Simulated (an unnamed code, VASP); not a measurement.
## SbTe2O: VASP beside the unnamed code

```
Sb Te O
1.0
     3.39901    0.00000    0.00000
     0.00000    3.39901    0.00000
     0.00000    0.00000    9.23928
Sb Te O
1 2 1
Cartesian
  0.0000 0.0000 4.6196
  1.6995 1.6995 2.2720
  1.6995 1.6995 6.9673
  0.0000 0.0000 0.0000
```

Change from the starting cell: species swapped into the FeNiPt2 type (P4/mmm, No. 123).

Alike in both runs: task relaxation of cell and atoms; functional PBE; k mesh 6 × 6 × 2; occupations gaussian, width 0.1 eV; no spin polarisation.

|  | VASP | unnamed code |
| --- | --- | --- |
| version | VASP 6.6.1 | unnamed code |
| potentials or method | VASP PAW PBE potentials, release 64 (Sb, Te, O) | scalar-relativistic, plane waves, PAW |
| plane-wave cutoff (eV) | 600 | 420 |
| valence electrons in the cell | 23 | 53 |

The unnamed code gave:

| Quantity | Value |
| --- | --- |
| gap on the k mesh at the Fermi level, each at its own relaxed structure (eV) | none |
| relaxed volume (Å³/atom) | 22.01 |
| relaxed length of the cell vector where the two differ most in proportion (Å) | 8.410 |

Q: Estimate VASP's values.

A: gap on the k mesh at the Fermi level, each at its own relaxed structure (eV): none; relaxed volume (Å³/atom): 21.86; relaxed length of the cell vector where the two differ most in proportion (Å): 8.383.

A gap of «none» marks a metal or a gap that the smearing closes. VASP's potentials hold 23 valence electrons a cell and the unnamed code's 53, so a difference there can come from the potentials and not from the codes.

Spin-orbit coupling is off throughout. Noted on VASP's run: the volume moved by over 15 %; too few bands were computed for a metal, which touches its energy and stress.

Run times:

|  | VASP | unnamed code |
| --- | --- | --- |
| wall time | not given | 18 s |
| run on | 1 core | 1 thread |
| processor | Intel Xeon 6975P-C (Granite Rapids) | AMD EPYC 9R45 (Zen 5) |
| launch command | `mpirun -np 1 vasp_std > vasp.out` | `dft run input.yaml --threads 1 --pin off --max-ram 2560MiB --backend cpu --events-out ev --progress --plain --runs-dir out` |

Each time is that of a single run on a shared host, so it is rough. The unnamed code's time covers its whole relaxation, of 10 steps. The unnamed code was a development build.
